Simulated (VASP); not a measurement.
**HfO2: elastic constants with LDA**

HfO2:

```
Hf O
1.0
     0.00000    2.44479    2.44479
     2.44479    0.00000    2.44479
     2.44479    2.44479    0.00000
Hf O
1 2
Direct
  0.00000 0.00000 0.00000
  0.25000 0.25000 0.25000
  0.75000 0.75000 0.75000
```

```
Program                   : VASP 6.6.1
Task                      : elastic constants
Functional                : LDA
Potentials or basis       : VASP PAW LDA potentials, release 64 (Hf_pv, O)
Cutoff                    : 600 eV
k mesh                    : 8 × 8 × 8
Occupations               : gaussian, width 0.01 eV
Spin                      : no spin polarisation
Dipole correction         : no
Ions in elastic constants : relaxed
Further INCAR settings    : ALGO = Normal; EDIFF = 1e-08; NBANDS = 18; IBRION = 6; POTIM = 0.015; NSW = 1; ISIF = 3
```

```yaml
Elastic_constants_C11_C12_C44: 724, 183, 89 GPa
Voigt_bulk_modulus: 363 GPa
Highest_phonon_frequency_at_Γ_LO-TO_splitting_left_out: 660 cm⁻¹
```

Phonon frequencies in cm⁻¹ (negative: imaginary):
| q point | frequencies |
| --- | --- |
| (0.000, 0.000, 0.000) | 0 0 0 318 318 318 660 660 660 |

Elastic tensor in Voigt notation (GPa, in the Cartesian axes of the cell as first typed):
```
724 183 183   0   0   0
183 724 183   0   0   0
183 183 724   0   0   0
  0   0   0  89   0   0
  0   0   0   0  89   0
  0   0   0   0   0  89
```

Clamped-ion elastic tensor (GPa):
```
724 183 183   0   0   0
183 724 183   0   0   0
183 183 724   0   0   0
  0   0   0 157   0   0
  0   0   0   0 157   0
  0   0   0   0   0 157
```

It took 13 min on 1 thread of Intel(R) Xeon(R) Platinum 8259CL CPU @ 2.50GHz (Skylake/Cascade Lake) (shared host), peak memory 0.31 GiB.

On the elastic constants: the cell is under a pressure of 18.0 GPa, the mean of the first three numbers on OUTCAR's first "in kB" line. VASP's IBRION = 6 tables leave the pressure out of the nine constants of the upper-left block (C11, C12, …, C33). This is a convention, and it matters only for a stressed cell: the moduli and the test of stability need the slopes of stress against strain, which include it. So 18.0 GPa was added to those nine, and the others, such as C44, are unchanged. That makes C11 724 GPa in place of 706, and the Voigt bulk modulus 363 GPa in place of 345.

Caveat: the cell is under stress, which shifts elastic constants.
